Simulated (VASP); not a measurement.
# TiO2 (P4_2/mnm) in VASP: single point with r2SCAN

Aim: the single point of TiO2 with r2SCAN.

Program: VASP 6.6.1. These are calculated values, not measurements. Logs are shortened: lines on timing, memory, paths and dates and some standing lists are left out, and cuts for length are marked.

## (1) The cell of the first run

Symmetry: P4_2/mnm, No. 136, tetragonal system. The conventional cell has a = 4.594 Å, b = 4.594 Å, c = 2.959 Å, α = 90.00°, β = 90.00°, γ = 90.00°. Within 2.6 Å of Ti (site symmetry mmm) lie 6 O at 1.94 to 1.99 Å. Within 2.6 Å of O (site symmetry m2m) lie 3 Ti at 1.94 to 1.99 Å and 1 O at 2.52 Å.

## (2) Single point, r2SCAN, collinear spin

Contents of POSCAR:

```
TiO2
1.0
    4.5941000000      0.0000000000      0.0000000000
    0.0000000000      4.5941000000      0.0000000000
    0.0000000000      0.0000000000      2.9589000000
Ti O
2 4
Direct
    0.0000000000      0.0000000000      0.0000000000
    0.5000000000      0.5000000000      0.5000000000
    0.3057000000      0.3057000000      0.0000000000
    0.1943000000      0.8057000000      0.5000000000
    0.6943000000      0.6943000000      0.0000000000
    0.8057000000      0.1943000000      0.5000000000
```

Contents of INCAR.step1:

```
PREC = Accurate
ENCUT = 520
ISMEAR = 0
SIGMA = 0.01
LREAL = False
LASPH = True
NELM = 150
ISPIN = 2
MAGMOM = 1 -1 0 0 0 0
LMAXMIX = 4
NBANDS = 37
GGA = PE
ALGO = Normal
EDIFF = 1E-4
LWAVE = True
LCHARG = False
```

Contents of INCAR.step2:

```
PREC = Accurate
ENCUT = 520
EDIFF = 1E-6
ISMEAR = 0
SIGMA = 0.01
LREAL = False
LASPH = True
NELM = 150
ALGO = Normal
ISIF = 2
LWAVE = False
LCHARG = False
ISPIN = 2
MAGMOM = 1 -1 0 0 0 0
LORBIT = 11
LMAXMIX = 4
METAGGA = R2SCAN
LMIXTAU = True
NBANDS = 37
ISTART = 1
```

Contents of KPOINTS:

```
regular mesh
0
Gamma
  5 5 7
```

Potentials or basis: VASP PAW PBE potentials, release 64 (Ti_sv, O).

The run is started by

```bash
cat potpaw_PBE.64/Ti_sv/POTCAR potpaw_PBE.64/O/POTCAR > POTCAR
cp INCAR.step1 INCAR
mpirun -np 1 vasp_std > vasp.out
cp INCAR.step2 INCAR
mpirun -np 1 vasp_std > vasp.out
```

OUTCAR:

```text
PREC = Accurate
   ENCUT = 520
   EDIFF = 1E-6
   ISMEAR = 0
   LREAL = False
   LASPH = True
   NELM = 150
   ISIF = 2
   ISPIN = 2
   LORBIT = 11
   METAGGA = R2SCAN
   ISTART = 1

 ion  position               nearest neighbor table
   1  0.000  0.000  0.000-   4 1.94   6 1.94   4 1.94   6 1.94   5 1.99   3 1.99
   2  0.500  0.500  0.500-   3 1.94   5 1.94   3 1.94   5 1.94   4 1.99   6 1.99
   3  0.306  0.306  0.000-   2 1.94   2 1.94   1 1.99
   4  0.194  0.806  0.500-   1 1.94   1 1.94   2 1.99
   5  0.694  0.694  0.000-   2 1.94   2 1.94   1 1.99
   6  0.806  0.194  0.500-   1 1.94   1 1.94   2 1.99

  LATTYP: Found a simple tetragonal cell.
 ALAT       =     4.5941000000
 C/A-ratio  =     0.6440652141

  Lattice vectors:

 A1 = (   4.5941000000,   0.0000000000,   0.0000000000)
 A2 = (   0.0000000000,   4.5941000000,   0.0000000000)
 A3 = (   0.0000000000,   0.0000000000,   2.9589000000)

Analysis of symmetry for initial positions (statically):
=====================================================================
 Subroutine PRICEL returns:
 Original cell was already a primitive cell.

 Routine SETGRP: Setting up the symmetry group for a
 simple tetragonal supercell.

 Subroutine GETGRP returns: Found 16 space group operations
 (whereof  8 operations were pure point group operations)
 out of a pool of 16 trial point group operations.

The static configuration has the point symmetry D_2h.
 The point group associated with its full space group is D_4h.

Analysis of symmetry for dynamics (positions and initial velocities):
=====================================================================
 Subroutine PRICEL returns:
 Original cell was already a primitive cell.

 Routine SETGRP: Setting up the symmetry group for a
 simple tetragonal supercell.

 Subroutine GETGRP returns: Found 16 space group operations
 (whereof  8 operations were pure point group operations)
 out of a pool of 16 trial point group operations.

The dynamic configuration has the point symmetry D_2h.
 The point group associated with its full space group is D_4h.

Analysis of structural, dynamic, and magnetic symmetry:
=====================================================================
 Subroutine PRICEL returns:
 Original cell was already a primitive cell.

 Routine SETGRP: Setting up the symmetry group for a
 simple tetragonal supercell.

 Subroutine GETGRP returns: Found 16 space group operations
 (whereof  8 operations were pure point group operations)
 out of a pool of 16 trial point group operations.

The overall configuration has the point symmetry D_2h.
 The point group associated with its full space group is D_4h.

 Subroutine INISYM returns: Found 16 space group operations
 (whereof  8 operations are pure point group operations),
 and found     1 'primitive' translations

----------------------------------------------------------------------------------------

                                     Primitive cell

  volume of cell :      62.4498

  direct lattice vectors                    reciprocal lattice vectors
     4.594100000  0.000000000  0.000000000     0.217670490  0.000000000  0.000000000
     0.000000000  4.594100000  0.000000000     0.000000000  0.217670490  0.000000000
     0.000000000  0.000000000  2.958900000     0.000000000  0.000000000  0.337963432

  length of vectors
     4.594100000  4.594100000  2.958900000     0.217670490  0.217670490  0.337963432

  position of ions in fractional coordinates (direct lattice)
     0.000000000  0.000000000  0.000000000
     0.500000000  0.500000000  0.500000000
     0.305700000  0.305700000  0.000000000
     0.194300000  0.805700000  0.500000000
     0.694300000  0.694300000  0.000000000
     0.805700000  0.194300000  0.500000000

  ion indices of the primitive-cell ions
   primitive index   ion index
                 1           1
                 2           2
                 3           3
                 4           4
                 5           5
                 6           6

----------------------------------------------------------------------------------------

 KPOINTS: regular mesh

Automatic generation of k-mesh.
 Grid dimensions read from file:
 generate k-points for:    5    5    7

 Generating k-lattice:

  Cartesian coordinates                     Fractional coordinates (reciprocal lattice)
     0.043534098  0.000000000  0.000000000     0.200000000  0.000000000  0.000000000
     0.000000000  0.043534098  0.000000000     0.000000000  0.200000000  0.000000000
     0.000000000  0.000000000  0.048280490     0.000000000  0.000000000  0.142857143

  Length of vectors
     0.043534098  0.043534098  0.048280490

  Shift w.r.t. Gamma in fractional coordinates (k-lattice)
     0.000000000  0.000000000  0.000000000

 Subroutine IBZKPT returns following result:
 ===========================================

 Found     24 irreducible k-points:

 Following reciprocal coordinates:
            Coordinates               Weight
  0.000000  0.000000  0.000000      1.000000
  0.200000  0.000000  0.000000      4.000000
  0.400000  0.000000  0.000000      4.000000
  0.200000  0.200000  0.000000      4.000000
  0.400000  0.200000  0.000000      8.000000
  0.400000  0.400000  0.000000      4.000000
[... 16 lines left out ...]
  0.400000  0.200000  0.428571     16.000000
  0.400000  0.400000  0.428571      8.000000
   k-points           NKPTS =     24   k-points in BZ     NKDIM =     24   number of bands    NBANDS=     37
   number of dos      NEDOS =    301   number of ions     NIONS =      6
   total plane-waves  NPLWV =  31104
   dimension x,y,z NGX =    36 NGY =   36 NGZ =   24
   dimension x,y,z NGXF=    72 NGYF=   72 NGZF=   48
   ions per type =               2   4
   NGX,Y,Z   is equivalent  to a cutoff of  13.03, 13.03, 13.48 a.u.
   NGXF,Y,Z  is equivalent  to a cutoff of  26.05, 26.05, 26.97 a.u.
 SYSTEM =  unknown system
   PREC   = accura    normal or accurate (medium, high low for compatibility)
   ISTART =      1    job   : 0-new  1-cont  2-samecut
   ICHARG =      0    charge: 1-file 2-atom 10-const
   ISPIN  =      2    spin polarized calculation?
   LNONCOLLINEAR =      F non collinear calculations
   LSORBIT =      F    spin-orbit coupling
   LASPH  =      T    aspherical Exc in radial PAW
   ENCUT  =  520.0 eV  38.22 Ry    6.18 a.u.   8.54  8.54  5.50*2*pi/ulx,y,z
   NELM   =    150;   NELMIN=  2; NELMDL=  0     # of ELM steps
   EDIFF  = 0.1E-05   stopping-criterion for ELM
   LREAL  =      F    real-space projection
   EDIFFG = 0.1E-04   stopping-criterion for IOM
   NSW    =      0    number of steps for IOM
   IBRION =     -1    ionic relax: 0-MD 1-quasi-New 2-CG
   NFREE  =      0    steps in history (QN), initial steepest desc. (CG)
   ISIF   =      2    stress and relaxation
   ISYM   =      2    0-nonsym 1-usesym 2-fastsym
   POTIM  = 0.5000    time-step for ionic-motion
   TEBEG  =    0.0;   TEEND  =   0.0 temperature during run
   PSTRESS=    0.0 pullay stress
   NELECT =      48.0000    total number of electrons
   NUPDOWN=      -1.0000    fix difference up-down
   EMIN   =  10.00;   EMAX   =-10.00  energy-range for DOS
   EFERMI =   0.00;   METHOD = LEGACY
   ISMEAR =     0;   SIGMA  =   0.01  broadening in eV -4-tet -1-fermi 0-gaus
   EFERMI_NEDOS =   21; number of points for ismear=-14 and -15
   IALGO  =     38    algorithm
   IMIX   =      4    mixing-type and parameters
     AMIX     =   0.40;   BMIX     =  1.00
     AMIX_MAG =   1.60;   BMIX_MAG =  1.00
  volume/ion in A,a.u.               =      10.41        70.24
  Fermi-wavevector in a.u.,A,eV,Ry     =   1.499610  2.833851 30.597172  2.248829
  Thomas-Fermi vector in A             =   2.611217
   LORBIT       =     11    0 simple, 1 ext, 2 COOP (PROOUT), +10 PAW based schemes
   METAGGA = R2SCAN    functional components
   LHFCALC =     F    Hartree Fock is set to
   AEXX    =    0.0000 exact exchange contribution
   IVDW    =     0    specifies the selected vdW correction
   LEPSILON=     F    determine dielectric tensor
   LRPA    =     F    only Hartree local field effects (RPA)
 spin polarized calculation
 Gauss-broadening in eV      SIGMA  =   0.01
  energy-cutoff  :      520.00
  volume of cell :       62.45
 maximum number of plane-waves:      1697
 NGX is ok and might be reduce to    36

 number of electron      48.0000023 magnetization       0.0000000

 number of electron      48.0000023 magnetization      -0.0000000

 Free energy of the ion-electron system (eV)
  ---------------------------------------------------
  ext. energy  EPLUGINS =         0.00000000
  ---------------------------------------------------
  free energy    TOTEN  =       -69.79169455 eV

  energy without entropy =      -69.79169455  energy(sigma->0) =      -69.79169455

 E-fermi :   4.6020     XC(G=0): -12.1517

 val. band max:        4.5246314491   @ k =   0.0000   0.0000   0.0000
 cond. band min:       6.7889622721   @ k =   0.0000   0.0000   0.0000
 fundamental gap:      2.2643308230
 Fermi energy:         4.6020103302

 spin component 1

 k-point     1 :       0.0000    0.0000    0.0000
  band No.  band energies     occupation
      1     -54.5994      1.00000
      2     -54.5815      1.00000
      3     -29.8671      1.00000
      4     -29.8671      1.00000
      5     -29.6872      1.00000
      6     -29.6872      1.00000
[... 28 lines left out ...]
     35      13.1239      0.00000
     36      17.0255      0.00000

 k-point     2 :       0.2000    0.0000    0.0000
  band No.  band energies     occupation
      1     -54.5977      1.00000
      2     -54.5832      1.00000
      3     -29.8539      1.00000
      4     -29.8528      1.00000
      5     -29.7032      1.00000
      6     -29.7020      1.00000
[... 28 lines left out ...]
     35      13.6200      0.00000
     36      16.8767      0.00000
[... 817 lines left out ...]
     35      17.1210      0.00000
     36      17.7939      0.00000

 k-point    24 :       0.4000    0.4000    0.4286
  band No.  band energies     occupation
      1     -54.5517      1.00000
      2     -54.5513      1.00000
      3     -30.0811      1.00000
      4     -30.0772      1.00000
      5     -29.7297      1.00000
      6     -29.7231      1.00000
[... 28 lines left out ...]
     35      16.9414      0.00000
     36      17.2408      0.00000
 Fermi energy:         4.6020103302

 spin component 2

 k-point     1 :       0.0000    0.0000    0.0000
  band No.  band energies     occupation
      1     -54.5994      1.00000
      2     -54.5815      1.00000
      3     -29.8671      1.00000
      4     -29.8671      1.00000
      5     -29.6872      1.00000
      6     -29.6872      1.00000
[... 28 lines left out ...]
     35      13.1239      0.00000
     36      17.0255      0.00000

 k-point     2 :       0.2000    0.0000    0.0000
  band No.  band energies     occupation
      1     -54.5977      1.00000
      2     -54.5832      1.00000
      3     -29.8539      1.00000
      4     -29.8528      1.00000
      5     -29.7032      1.00000
      6     -29.7020      1.00000
[... 28 lines left out ...]
     35      13.6200      0.00000
     36      16.8767      0.00000
[... 817 lines left out ...]
     35      17.1210      0.00000
     36      17.7939      0.00000

 k-point    24 :       0.4000    0.4000    0.4286
  band No.  band energies     occupation
      1     -54.5517      1.00000
      2     -54.5513      1.00000
      3     -30.0811      1.00000
      4     -30.0772      1.00000
      5     -29.7297      1.00000
      6     -29.7231      1.00000
[... 28 lines left out ...]
     35      16.9414      0.00000
     36      17.2408      0.00000
 [bands above 36 left out]

------------------------ aborting loop because EDIFF is reached ----------------------------------------

  FORCE on cell =-STRESS in cart. coord.  units (eV):
  Direction    XX          YY          ZZ          XY          YZ          ZX
  --------------------------------------------------------------------------------------
  -------------------------------------------------------------------------------------
  Total        0.5219851      0.5219851      0.5562203      0.0000000      0.0000000      0.0000000
  in kB       13.3917546     13.3917546     14.2700738      0.0000000      0.0000000      0.0000000
  external PRESSURE =      13.6845276 kB  Pullay stress =       0.0000000 kB

 VOLUME and BASIS-vectors are now :
 -----------------------------------------------------------------------------
  energy-cutoff  :      520.00
  volume of cell :       62.45
      direct lattice vectors                 reciprocal lattice vectors
     4.594100000  0.000000000  0.000000000     0.217670490  0.000000000  0.000000000
     0.000000000  4.594100000  0.000000000     0.000000000  0.217670490  0.000000000
     0.000000000  0.000000000  2.958900000     0.000000000  0.000000000  0.337963432

 POSITION                                       TOTAL-FORCE (eV/Angst)
 -----------------------------------------------------------------------------------
      0.00000      0.00000      0.00000         0.000000     -0.000000     -0.000000
      2.29705      2.29705      1.47945         0.000000     -0.000000     -0.000000
      1.40442      1.40442      0.00000        -0.129364     -0.129364     -0.000000
      0.89263      3.70147      1.47945         0.129364     -0.129364     -0.000000
      3.18968      3.18968      0.00000         0.129364      0.129364      0.000000
      3.70147      0.89263      1.47945        -0.129364      0.129364      0.000000
 -----------------------------------------------------------------------------------
    total drift:                                0.000000      0.000000      0.000000

  FREE ENERGIE OF THE ION-ELECTRON SYSTEM (eV)
  ---------------------------------------------------
  free  energy   TOTEN  =       -69.7916945543 eV

  energy  without entropy=      -69.7916945543  energy(sigma->0) =      -69.79169455

 total charge

# of ion       s       p       d       tot
------------------------------------------
    1        2.218   6.302   1.646  10.167
    2        2.218   6.302   1.646  10.167
    3        1.577   3.533   0.000   5.110
    4        1.577   3.533   0.000   5.110
    5        1.577   3.533   0.000   5.110
    6        1.577   3.533   0.000   5.110
--------------------------------------------------
tot         10.744  26.736   3.292  40.773

 magnetization (x)

# of ion       s       p       d       tot
------------------------------------------
    1       -0.000   0.000  -0.000  -0.000
    2        0.000  -0.000   0.000   0.000
    3        0.000  -0.000   0.000  -0.000
    4       -0.000   0.000   0.000   0.000
    5        0.000  -0.000   0.000  -0.000
    6       -0.000   0.000   0.000   0.000
--------------------------------------------------
tot          0.000   0.000   0.000   0.000
```

Wall time 6.8 min (1 thread of Intel Xeon 6975P-C, shared host); peak memory 0.25 GiB.

Results:

```
Free energy                                           : -69.7917 eV
Pressure                                              : 1.4 GPa
Largest force                                         : 0.183 eV/Å
Band gap on the k mesh                                : 2.26 eV
Net moment                                            : 0.00 μB per cell
Valence electrons inside the program's atomic spheres : Ti 10.17; O 5.11
```

Forces in eV/Å, atoms in the order of the input:
```
Ti   0.000  0.000  0.000
Ti   0.000  0.000  0.000
O   -0.129 -0.129  0.000
O    0.129 -0.129  0.000
O    0.129  0.129  0.000
O   -0.129  0.129  0.000
```

Caveat: the PAW data sets were made with another functional, which shifts forces and pressure a little.
